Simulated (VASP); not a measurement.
# Cd17Te15 (a cell with a defect) in VASP: electric field gradients with PBE

Aim: the electric field gradients of Cd17Te15 (a cell with a defect) with PBE.

Program: VASP 6.6.1. These are calculated values, not measurements. Logs are shortened: lines on timing, memory, paths and dates and some standing lists are left out, and cuts for length are marked.

### Step 1. The cell of the first run

The cell holds a defect, 32 atoms: a = 11.356 Å, b = 11.356 Å, c = 11.356 Å, α = 109.47°, β = 109.47°, γ = 109.47°.

### Step 2. Electric field gradients, PBE, collinear spin

INCAR

```
PREC = Accurate ; ENCUT = 400
EDIFF = 1E-8 ; ISMEAR = 0
SIGMA = 0.01 ; LREAL = F
LASPH = T ; NELM = 200
ALGO = Normal ; ISIF = 2
LWAVE = F ; LCHARG = F
ISPIN = 2 ; MAGMOM = 0 0 0.04 0 0 0 0 0 0 0.04 0 0 0 0 0.04 0.04 0.08 0.01 0.01 0.01 0.01 0.01 0.01 0.01 0.01 0.01 0.01 0.01 0.01 0.01 0.01 0.01
LORBIT = 11 ; NUPDOWN = 1.0
GGA = PE ; LEFG = T
NELECT = 293.0 ; NBANDS = 173
GGA_COMPAT = F
```

KPOINTS

```
Automatic mesh
0
Gamma
  1 1 1
  0.25 0.25 0.25
```

POSCAR

```
Cd17Te15
1.0
   -6.5562488702      6.5562488702     -6.5562488702
    6.5562488702      6.5562488702      6.5562488702
    6.5562488702     -6.5562488702     -6.5562488702
Cd Te
17 15
Direct
   -0.0003707887      0.0011069597      0.0011069597
    0.0014777483      0.2503707887      0.7514777483
    0.0132777634      0.5000000000      0.5000000000
    0.0014777483      0.7514777483      0.2503707887
    0.2511069597      0.0011069597      0.7496292113
    0.2488930403      0.2485222517      0.5000000000
    0.2488930403      0.5000000000      0.2485222517
    0.2511069597      0.7496292113      0.0011069597
    0.4985222517     -0.0011069597      0.5000000000
    0.4867222366      0.2367222366      0.2367222366
    0.4985222517      0.5000000000     -0.0011069597
    0.5003707887      0.7514777483      0.7514777483
    0.7500000000     -0.0011069597      0.2485222517
    0.7500000000      0.2485222517     -0.0011069597
    0.7500000000      0.5000000000      0.7632777634
    0.7500000000      0.7632777634      0.5000000000
    0.7500000000      0.5000000000      0.5000000000
    0.0024105677      0.0010220971      0.7524105677
   -0.0013884707      0.2475894323      0.5000000000
   -0.0013884707      0.5000000000      0.2475894323
    0.0024105677      0.7524105677      0.0010220971
    0.2500000000      0.0000000000      0.5000000000
    0.2489779029      0.2513884707      0.2513884707
    0.2500000000      0.5000000000      0.0000000000
    0.2510220971      0.7524105677      0.7524105677
    0.5013884707     -0.0010220971      0.2513884707
    0.5013884707      0.2513884707     -0.0010220971
    0.4975894323      0.5000000000      0.7486115293
    0.4975894323      0.7486115293      0.5000000000
    0.7500000000      0.0000000000      0.0000000000
    0.7500000000      0.2475894323      0.7486115293
    0.7500000000      0.7486115293      0.2475894323
```

Potentials or basis: VASP PAW PBE potentials, release 64 (Cd, Te).

Command:

```bash
cat potpaw_PBE.64/Cd/POTCAR potpaw_PBE.64/Te/POTCAR > POTCAR
mpirun -np 1 vasp_std > vasp.out
```

OUTCAR:

```text
PREC = Accurate
   ENCUT = 400
   EDIFF = 1E-8
   ISMEAR = 0
   LREAL = F
   LASPH = T
   NELM = 200
   ISIF = 2
   ISPIN = 2
   LORBIT = 11
   NUPDOWN = 1.0
   GGA = PE
   NELECT = 293.0

 ion  position               nearest neighbor table
   1  1.000  0.001  0.001-  30 2.83  21 2.83  18 2.83  23 2.84
   2  0.001  0.250  0.751-  24 2.83  19 2.83  31 2.83  18 2.84
   3  0.013  0.500  0.500-  19 2.82  20 2.82  25 2.82  17 2.99
   4  0.001  0.751  0.250-  22 2.83  20 2.83  32 2.83  21 2.84
   5  0.251  0.001  0.750-  22 2.83  18 2.83  25 2.83  27 2.84
   6  0.249  0.249  0.500-  22 2.83  23 2.83  28 2.83  19 2.84
[... 24 lines left out ...]
  31  0.750  0.248  0.749-  15 2.82   2 2.83   9 2.83  14 2.84
  32  0.750  0.749  0.248-  16 2.82   4 2.83  11 2.83  13 2.84

  LATTYP: Found a body centered cubic cell.
 ALAT       =    13.1124977404

  Lattice vectors:

 A1 = (  -6.5562488702,   6.5562488702,  -6.5562488702)
 A2 = (   6.5562488702,   6.5562488702,   6.5562488702)
 A3 = (   6.5562488702,  -6.5562488702,  -6.5562488702)

Analysis of symmetry for initial positions (statically):
=====================================================================
 Subroutine PRICEL returns:
 Original cell was already a primitive cell.

 Routine SETGRP: Setting up the symmetry group for a
 body centered cubic supercell.

 Subroutine GETGRP returns: Found 24 space group operations
 (whereof  2 operations were pure point group operations)
 out of a pool of 48 trial point group operations.

The static configuration has the point symmetry C_1h.
 The point group associated with its full space group is T_d .

Analysis of symmetry for dynamics (positions and initial velocities):
=====================================================================
 Subroutine PRICEL returns:
 Original cell was already a primitive cell.

 Routine SETGRP: Setting up the symmetry group for a
 body centered cubic supercell.

 Subroutine GETGRP returns: Found 24 space group operations
 (whereof  2 operations were pure point group operations)
 out of a pool of 48 trial point group operations.

[... 551 lines left out ...]
    -6.556248870  6.556248870 -6.556248870     0.000000000  0.076263121 -0.076263121
     6.556248870  6.556248870  6.556248870     0.076263121  0.076263121  0.000000000
     6.556248870 -6.556248870 -6.556248870     0.076263121  0.000000000 -0.076263121

 POSITION                                       TOTAL-FORCE (eV/Angst)
 -----------------------------------------------------------------------------------
     -6.53930      6.55382     -6.55382        -0.006463     -0.000422      0.000422
      6.55868     -3.27569     -3.29507         0.000422      0.000422      0.006463
      6.46920      0.08705     -0.08705         0.007270     -0.007270      0.007270
      6.55868      3.29507      3.27569         0.000422     -0.006463     -0.000422
      3.27569     -3.26118     -6.55382        -0.000422     -0.006463      0.000422
      3.27569     -0.01695     -3.28056        -0.000422      0.006463     -0.000422
[... 24 lines left out ...]
      1.61415      1.63236     -8.20201        -0.017820      0.012523      0.012523
      1.61415      8.20201     -1.63236        -0.017820     -0.012523     -0.012523
 -----------------------------------------------------------------------------------
    total drift:                               -0.000009     -0.000012      0.000019

  FREE ENERGIE OF THE ION-ELECTRON SYSTEM (eV)
  ---------------------------------------------------
  free  energy   TOTEN  =       -73.5972277520 eV

  energy  without entropy=      -73.5895146360  energy(sigma->0) =      -73.59337119

 Electric field gradients (V/A^2)
---------------------------------------------------------------------
 ion       V_xx      V_yy      V_zz      V_xy      V_xz      V_yz
---------------------------------------------------------------------
   1      -3.145     1.573     1.573     3.356    -3.356    -1.584
   2       1.573     1.573    -3.145     1.583     3.355     3.355
   3       0.000    -0.000    -0.000   -53.581    53.581   -53.583
   4       1.573    -3.145     1.573    -3.355    -1.583     3.355
   5       1.573    -3.145     1.573     3.356    -1.584    -3.356
   6       1.572    -3.145     1.573    -3.355     1.582    -3.355
[... 24 lines left out ...]
  31     -25.391    12.695    12.695    12.571    12.572    53.616
  32     -25.391    12.695    12.695   -12.572   -12.571    53.616
---------------------------------------------------------------------

 Electric field gradients after diagonalization (V/A^2)
 (convention: |V_zz| > |V_xx| > |V_yy|)
----------------------------------------------------------------------
 ion       V_xx      V_yy      V_zz     asymmetry (V_yy - V_xx)/ V_zz
----------------------------------------------------------------------
   1      -5.691    -0.011     5.702       0.996
   2      -5.690    -0.011     5.701       0.996
   3     -53.583   -53.580   107.163       0.000
   4      -5.690    -0.011     5.701       0.996
   5      -5.691    -0.011     5.702       0.996
   6      -5.690    -0.010     5.700       0.997
[... 24 lines left out ...]
  31     -40.921   -28.717    69.638       0.175
  32     -40.921   -28.717    69.638       0.175
----------------------------------------------------------------------

           NMR quadrupolar parameters

 Cq : quadrupolar parameter    Cq=e*Q*V_zz/h
 eta: asymmetry parameters     (V_yy - V_xx)/ V_zz
 Q  : nuclear electric quadrupole moment in mb (millibarn)
----------------------------------------------------------------------
 ion       Cq(MHz)       eta       Q (mb)
----------------------------------------------------------------------
   1       0.014       0.996       1.000
   2       0.014       0.996       1.000
   3       0.259       0.000       1.000
   4       0.014       0.996       1.000
   5       0.014       0.996       1.000
   6       0.014       0.997       1.000
[... 24 lines left out ...]
  31       0.168       0.175       1.000
  32       0.168       0.175       1.000
----------------------------------------------------------------------

 total charge

# of ion       s       p       d       tot
------------------------------------------
    1        0.462   0.298   9.528  10.288
    2        0.462   0.298   9.528  10.288
    3        0.496   0.274   9.516  10.287
    4        0.462   0.298   9.528  10.288
    5        0.462   0.298   9.528  10.288
    6        0.462   0.298   9.528  10.288
[... 24 lines left out ...]
   31        1.351   2.040   0.019   3.410
   32        1.351   2.040   0.019   3.410
--------------------------------------------------
tot         28.434  35.417 162.189 226.040

 magnetization (x)

# of ion       s       p       d       tot
------------------------------------------
    1        0.002   0.001   0.000   0.003
    2        0.002   0.001   0.000   0.003
    3        0.022   0.014   0.001   0.036
    4        0.002   0.001   0.000   0.003
    5        0.002   0.001   0.000   0.003
    6        0.002   0.001   0.000   0.003
[... 24 lines left out ...]
   31        0.002   0.009   0.000   0.012
   32        0.002   0.009   0.000   0.012
--------------------------------------------------
tot          0.136   0.280   0.012   0.428
```

Run time: 32 min. Hardware: 1 thread of Intel Xeon 8259CL, shared host; peak memory 1.4 GiB.

What came out:

```
Free energy                                           : -73.5972 eV
Largest force                                         : 0.025 eV/Å
Net moment                                            : 1.00 μB per cell
Site moments                                          : Cd +0.00, +0.04, +0.06 (each value once); Te +0.01 μB
Largest electric field gradient by atom               : Cd +5.7, +107.2, +0.0 (each value once); Te +69.6, -34.8 (each value once) V/Å²
Valence electrons inside the program's atomic spheres : Cd 10.29, 10.28 (each value once); Te 3.41
```

Forces on the atoms (eV/Å):
```
Cd  -0.006  0.000  0.000
Cd   0.000  0.000  0.006
Cd   0.007 -0.007  0.007
Cd   0.000 -0.006  0.000
Cd   0.000 -0.006  0.000
Cd   0.000  0.006  0.000
Cd   0.000  0.000 -0.006
Cd   0.000  0.000  0.006
Cd   0.000  0.006  0.000
Cd   0.007  0.007 -0.007
Cd   0.000  0.000 -0.006
Cd  -0.006  0.000  0.000
Cd   0.006  0.000  0.000
Cd   0.006  0.000  0.000
Cd  -0.007  0.007  0.007
Cd  -0.007 -0.007 -0.007
Cd   0.000  0.000  0.000
Te  -0.013 -0.013 -0.018
Te   0.013 -0.018  0.013
Te   0.013 -0.013  0.018
Te  -0.013  0.018  0.013
Te   0.000  0.000  0.000
Te   0.018  0.013 -0.013
Te   0.000  0.000  0.000
Te   0.018 -0.013  0.013
Te   0.013  0.013 -0.018
Te   0.013  0.018 -0.013
Te  -0.013  0.013  0.018
Te  -0.013 -0.018 -0.013
Te   0.000  0.000  0.000
Te  -0.018  0.013  0.013
Te  -0.018 -0.013 -0.013
```

Electric field gradients, principal values (V/Å²):
```tsv
atom	least	middle	greatest (by size)
1 Cd	-0.011	-5.691	5.702
2 Cd	-0.011	-5.690	5.701
3 Cd	-53.580	-53.583	107.163
4 Cd	-0.011	-5.690	5.701
5 Cd	-0.011	-5.691	5.702
6 Cd	-0.010	-5.690	5.700
7 Cd	-0.010	-5.690	5.700
8 Cd	-0.011	-5.691	5.702
9 Cd	-0.010	-5.690	5.700
10 Cd	-53.582	-53.582	107.165
11 Cd	-0.010	-5.690	5.700
12 Cd	-0.011	-5.690	5.701
13 Cd	-0.010	-5.690	5.700
14 Cd	-0.010	-5.690	5.700
15 Cd	-53.580	-53.583	107.163
16 Cd	-53.580	-53.583	107.163
17 Cd	-0.002	-0.002	0.004
18 Te	-28.717	-40.921	69.638
19 Te	-28.717	-40.921	69.638
20 Te	-28.717	-40.921	69.638
21 Te	-28.717	-40.921	69.638
22 Te	17.396	17.396	-34.792
23 Te	-28.716	-40.920	69.636
24 Te	17.396	17.396	-34.792
25 Te	-28.717	-40.921	69.638
26 Te	-28.716	-40.920	69.636
27 Te	-28.716	-40.920	69.636
28 Te	-28.717	-40.921	69.638
29 Te	-28.717	-40.921	69.638
30 Te	17.396	17.396	-34.792
31 Te	-28.717	-40.921	69.638
32 Te	-28.717	-40.921	69.638
```

Caveat: the k points lie up to 0.68 Å⁻¹ apart; the cell carries a net charge on a neutralising background, which shifts energy and pressure; without QUAD_EFG the Cq values of the log hold for a quadrupole moment of 1 mb, not for the nuclei; the total moment is fixed, so each spin has its own Fermi level and the state may be an excited one.
